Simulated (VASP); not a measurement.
# NaI: vibrations by perturbation theory with PBEsol

NaI:

```
CELL_PARAMETERS angstrom
0.00000 3.00802 3.00802
3.00802 0.00000 3.00802
3.00802 3.00802 0.00000
ATOMIC_POSITIONS crystal
Na 0.00000 0.00000 0.00000
I 0.50000 0.50000 0.50000
```

- Program: VASP 6.6.1
- Task: vibrations by perturbation theory
- Functional: PBEsol
- Potentials or basis: VASP PAW PBE potentials, release 64 (Na_pv, I)
- Cutoff: 500 eV
- k mesh: 8 × 8 × 8
- Occupations: gaussian, width 0.01 eV
- Spin: no spin polarisation
- Dipole correction: no
- Further INCAR settings: ALGO = Normal; EDIFF = 1e-08; NBANDS = 14; IBRION = 8; NSW = 1

```
Electronic dielectric tensor (diagonal)                 : 3.84
Born charges (mean of the diagonal)                     : Na +1.09; I -1.09 e
Highest phonon frequency at Γ, LO-TO splitting left out : 181 cm⁻¹
```

Phonon frequencies in cm⁻¹ (negative: imaginary):
```
              q point        frequencies
(0.000, 0.000, 0.000)  0 0 0 181 181 181
```

Electronic dielectric tensor:
```
3.84 0.00 0.00
0.00 3.84 0.00
0.00 0.00 3.84
```

Born effective charge tensors (e):
atom 1, Na
```
1.09 0.00 0.00
0.00 1.09 0.00
0.00 0.00 1.09
```
atom 2, I
```
-1.09  0.00  0.00
 0.00 -1.09  0.00
 0.00  0.00 -1.09
```

It took 4.7 min on 1 thread of Intel(R) Xeon(R) Platinum 8259CL CPU @ 2.50GHz (Skylake/Cascade Lake), on a shared host, peak memory 0.28 GiB.

Caveat: the cell stands under pressure or tension, which shifts response properties.
